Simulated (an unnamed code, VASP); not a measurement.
**Ag in VASP and in the unnamed code**

The input INCAR:

```
  PREC = Accurate
  ENCUT = 520
  EDIFF = 1E-6
  ISMEAR = -1
  SIGMA = 0.05
  LREAL = F
  LASPH = T
  NELM = 80
  ALGO = Normal
  ISIF = 2
  LWAVE = F
  LCHARG = F
  GGA = PE
  NBANDS = 18
```

File KPOINTS:

```
regular mesh
0
Gamma
  14 14 8
```

POSCAR

```
Ag
1.0
    2.9299980804      0.0000000000      0.0000000000
   -1.4649990402      2.5374527707      0.0000000000
    0.0000000000      0.0000000000      4.7900000000
Ag
2
Direct
    0.3333333333      0.6666666667      0.2500000000
    0.7076223249      0.3333333333      0.7500000000
```

Input for the unnamed code:

```yaml
crystal:
  lattice:
    - [2.9299980804, 0.0, 0.0]
    - [-1.4649990402, 2.5374527707, 0.0]
    - [0.0, 0.0, 4.79]
  atoms:
    - { symbol: Ag, position: [0.3333333333, 0.6666666667, 0.25] }
    - { symbol: Ag, position: [0.7076223249, 0.3333333333, 0.75] }
kpoints:
  mp_grid: { grid: [14, 14, 8] }
scf:
  occupations: { method: fermi_dirac, width: 0.05 }
hamiltonian:
  xc: pbe
  pseudopotentials: { kind: all_electron, lapw: { basis_error: 0.00025 } }
output:
  forces: true
  stress: true
  eigenvalues: true
```

Alike in both runs: task single point; functional PBE; k mesh 14 × 14 × 8; occupations fermi-dirac, width 0.05 eV; no spin polarisation.

|  | VASP | unnamed code |
| --- | --- | --- |
| version | VASP 6.6.1 | unnamed code |
| potentials or method | VASP PAW PBE potentials, release 64 (Ag), cutoff 520 eV | all-electron LAPW, scalar-relativistic |

|  | VASP | unnamed code | unnamed code less VASP |
| --- | --- | --- | --- |
| pressure (GPa) | 0.4 | 0.6 | +0.11 |
| traceless stress, the component that is largest in VASP (GPa) | 0.55 | 0.55 | +0.002 |
| rms of the force components (eV/Å) | 0.060 | 0.060 | +0.0002 |

Atom by atom the forces differ by 0.000 eV/Å (rms over components). The unnamed code ran all-electron here, and VASP with PAW potentials.

How long it took:

- unnamed code: 90 s of wall time on 1 thread of an Intel Xeon 6975P-C (Granite Rapids), started by `dft run input.yaml --threads 1 --pin off --max-ram 2048MiB --backend cpu --events-out ev --progress --plain --runs-dir out`.

Each time is that of a single run on a shared host, so it is rough. A time includes anything else that the run computed. The unnamed code was a development build.
